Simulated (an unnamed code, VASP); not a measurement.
# Li2O in VASP and in the unnamed code

Contents of INCAR:

```
SYSTEM = Li2O
PREC = Accurate
ENCUT = 520
EDIFF = 1E-6
ISMEAR = 0
SIGMA = 0.05
LREAL = .False.
LASPH = .True.
NELM = 100
ALGO = Normal
ISIF = 2
LWAVE = .False.
LCHARG = .True.
GGA = PE
LELF = .True.
LVHAR = .True.
NBANDS = 13
```

The input KPOINTS:

```
regular mesh
0
Gamma
  8 8 8
  0 0 0
```

POSCAR

```
Li2O
1.0
    0.0000000000      2.3128505028      2.3128505028
    2.3128505028      0.0000000000      2.3128505028
    2.3128505028      2.3128505028      0.0000000000
Li O
2 1
Direct
    0.2500000000      0.2500000000      0.2500000000
    0.7500000000      0.7500000000      0.7500000000
    0.0000000000      0.0000000000      0.0000000000
```

Input for the unnamed code:

```yaml
crystal:
  lattice:
    - [0.0, 2.3128505028, 2.3128505028]
    - [2.3128505028, 0.0, 2.3128505028]
    - [2.3128505028, 2.3128505028, 0.0]
  atoms:
    - { symbol: Li, position: [0.25, 0.25, 0.25] }
    - { symbol: Li, position: [0.75, 0.75, 0.75] }
    - { symbol: O, position: [0.0, 0.0, 0.0] }
basis:
  ecutwfc: 420
kpoints:
  mp_grid: { grid: [8, 8, 8] }
hamiltonian:
  xc: pbe
scf:
  occupations: { method: gaussian, width: 0.05 }
output:
  forces: true
  stress: true
  eigenvalues: true
```

Alike in both runs: task single point; functional PBE; k mesh 8 × 8 × 8; occupations gaussian, width 0.05 eV; no spin polarisation.

```csv
,VASP,unnamed code
version,VASP 6.6.1,unnamed code
potentials or method,"VASP PAW PBE potentials, release 64 (Li_sv, O), cutoff 520 eV","scalar-relativistic, plane waves, PAW"
valence electrons in the cell,12,12
```

The unnamed code gave:

| Quantity | Value |
| --- | --- |
| gap on the k mesh at the Fermi level (eV) | 4.98 |
| least direct gap on the mesh (eV) | 5.24 |

Estimate VASP's values.

gap on the k mesh at the Fermi level (eV): 4.96; least direct gap on the mesh (eV): 5.25.

With one functional, cell and mesh, what is left measures potentials, basis and numerics.

Noted on VASP's run: the cutoff is short for stress, so the pressure is rough.
